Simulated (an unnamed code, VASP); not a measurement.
**Two plane-wave programs on Hf3SnSe8**

Contents of INCAR:

```
SYSTEM = Hf3SnSe8
  ALGO = Normal
  EDIFF = 1E-7
  EDIFFG = -0.01
  ENCUT = 500
  GGA = PE
  GGA_COMPAT = .FALSE.
  IBRION = 2
  ISIF = 3
  ISMEAR = 0
  LASPH = .TRUE.
  LCHARG = .FALSE.
  LREAL = .FALSE.
  LWAVE = .FALSE.
  NELM = 120
  NELMIN = 4
  NSW = 100
  PREC = Accurate
  SIGMA = 0.1
```

File KPOINTS:

```
k-points
0
G
  6 6 6
  0 0 0
```

The input POSCAR:

```
Hf3SnSe8
1.0
    7.6201399644     -0.0000000029      0.0000000000
   -3.8100699797      6.5992347910      0.0000000000
    0.0000000000      0.0000000000      7.1477938000
Hf Sn Se
3 1 8
Direct
    0.5000000000      0.0000000000      0.0000000000
    0.5000000000      0.5000000000      0.0000000000
    0.0000000000      0.5000000000      0.0000000000
    0.0000000000      0.0000000000      0.0000000000
    0.6666666667      0.3333333333      0.2192153723
    0.6590300175      0.8295150087      0.2221365452
    0.1704849913      0.3409699825      0.2221365452
    0.1704849913      0.8295150087      0.2221365452
    0.8295150087      0.1704849913      0.7778634548
    0.8295150087      0.6590300175      0.7778634548
    0.3409699825      0.1704849913      0.7778634548
    0.3333333333      0.6666666667      0.7807846277
```

Input for the unnamed code:

```yaml
crystal:
  lattice:
    - [7.6201399644, -2.9e-09, 0.0]
    - [-3.8100699797, 6.599234791, 0.0]
    - [0.0, 0.0, 7.1477938]
  atoms:
    - { symbol: Hf, position: [0.5, 0.0, 0.0] }
    - { symbol: Hf, position: [0.5, 0.5, 0.0] }
    - { symbol: Hf, position: [0.0, 0.5, 0.0] }
    - { symbol: Sn, position: [0.0, 0.0, 0.0] }
    - { symbol: Se, position: [0.6666666667, 0.3333333333, 0.2192153723] }
    - { symbol: Se, position: [0.6590300175, 0.8295150087, 0.2221365452] }
    - { symbol: Se, position: [0.1704849913, 0.3409699825, 0.2221365452] }
    - { symbol: Se, position: [0.1704849913, 0.8295150087, 0.2221365452] }
    - { symbol: Se, position: [0.8295150087, 0.1704849913, 0.7778634548] }
    - { symbol: Se, position: [0.8295150087, 0.6590300175, 0.7778634548] }
    - { symbol: Se, position: [0.3409699825, 0.1704849913, 0.7778634548] }
    - { symbol: Se, position: [0.3333333333, 0.6666666667, 0.7807846277] }
basis:
  ecutwfc: 420
kpoints:
  mp_grid: { grid: [6, 6, 6] }
hamiltonian:
  xc: pbe
scf:
  occupations: { method: gaussian, width: 0.1 }
output:
  forces: true
  stress: true
  eigenvalues: true
  write_density: true
  write_potential: true
  elf: true
  volumetric_format: npy
relax:
  adjacent_minimum: "off"
  f_tol: 0.01
  max_steps: 80
  cell: { stress_tol: 0.05 }
```

Alike in both runs: task relaxation of cell and atoms; functional PBE; k mesh 6 × 6 × 6; occupations gaussian, width 0.1 eV; no spin polarisation.

|  | VASP | unnamed code |
| --- | --- | --- |
| version | VASP 6.6.1 | unnamed code |
| potentials or method | VASP PAW PBE potentials, release 64 (Hf_pv, Sn_d, Se) | scalar-relativistic, plane waves, PAW |
| plane-wave cutoff (eV) | 500 | 420 |
| valence electrons in the cell | 92 | 220 |

The unnamed code gave:

- gap on the k mesh at the Fermi level, each at its own relaxed structure (eV): none
- relaxed volume (Å³/atom): 29.95
- relaxed length of the cell vector where the two differ most in proportion (Å): 7.620

Problem. What did VASP give for the same quantities?

Solution. gap on the k mesh at the Fermi level, each at its own relaxed structure (eV): none; relaxed volume (Å³/atom): 29.87; relaxed length of the cell vector where the two differ most in proportion (Å): 7.611.

A gap of «none» marks a metal or a gap that the smearing closes. VASP's potentials hold 92 valence electrons a cell and the unnamed code's 220, so a difference there can come from the potentials and not from the codes.

Neither program's run includes spin-orbit coupling.

Cost of the runs:

- unnamed code: 115 s of wall time on 1 thread of an Intel Xeon 6975P-C (Granite Rapids), started by `dft run input.yaml --threads 1 --pin off --max-ram 2560MiB --backend cpu --events-out ev --progress --plain --runs-dir out`.

Each time is that of a single run on a shared host, so it is rough. The unnamed code's time covers its whole relaxation, of 2 steps. The unnamed code was a development build. These times show the scale of the cost.
